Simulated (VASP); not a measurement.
Set up this calculation in VASP 6.6.1, as the native input.

* Task: single point
* Functional: PBEsol
* Potentials or basis: VASP PAW PBE potentials, release 64 (Si, Ge_d)
* Cutoff: 410 eV
* k mesh: 1 × 1 × 1
* Occupations: fermi-dirac, width 0.02 eV
* Spin: no spin polarisation
* Dipole correction: no
* Further INCAR settings: ALGO = Normal; EDIFF = 1e-06; NBANDS = 53

The structure of Si16Ge (a cell with a defect) lies in POSCAR:

```
Si16Ge
1.0
    0.0000000000      5.4300000000      5.4300000000
    5.4300000000      0.0000000000      5.4300000000
    5.4300000000      5.4300000000      0.0000000000
Si Ge
16 1
Direct
   -0.0060689687     -0.0241522099      0.0338295580
    0.1670667587      0.1213941989      0.0784888582
    0.0361374770     -0.0379569982      0.4738604972
    0.0806592081      0.0790634438      0.6633365562
    0.0052406998      0.4889368324      0.0123160221
    0.1316710866      0.6020550645      0.1357316759
    0.0245868324      0.4388566298      0.5036210866
   -0.0177463168      0.6399792818      0.6753849908
    0.4501577348      0.3299927256     -0.2025096685
    0.6392910681      0.1606140884      0.2362439227
    0.4545408840     -0.0793515654      0.5214224678
    0.6936567219      0.1985130755      0.5206697974
    0.5004691529      0.4814790976      0.0113792818
    0.6618616943      0.4969519337      0.2251718232
    0.3916082873      0.6442727440      0.5129372007
    0.6689550645      0.5181012891      0.6471854512
    0.5895101289      0.7879381215      0.7933239411
```

The input as run:

INCAR

```
SYSTEM = Si16Ge
  PREC = Accurate
  ENCUT = 410
  EDIFF = 1E-6
  ISMEAR = -1
  SIGMA = 0.02
  LREAL = .False.
  LASPH = .True.
  NELM = 120
  ALGO = Normal
  ISIF = 2
  LWAVE = .False.
  LCHARG = .False.
  GGA = PS
  NBANDS = 53
  GGA_COMPAT = .False.
```

KPOINTS

```
Automatic mesh
0
Gamma
  1 1 1
  0 0 0
```

Potentials or basis: VASP PAW PBE potentials, release 64 (Si, Ge_d).

Run with:

```sh
$ cat potpaw_PBE.64/Si/POTCAR potpaw_PBE.64/Ge_d/POTCAR > POTCAR
$ mpirun -np 1 vasp_gam > vasp.out
```

It gave:

| Quantity | Value |
| --- | --- |
| Pressure | 8.9 GPa |
| Largest force | 0.924 eV/Å |

Caveat: the k points lie up to 1.00 Å⁻¹ apart, too coarse for converged energies, forces and pressures; the PAW data sets were made with another functional, which shifts forces and pressure a little.

Wall time 33 s on 1 thread of Intel Xeon 8481C, with other jobs on the host, peak memory 0.36 GiB.
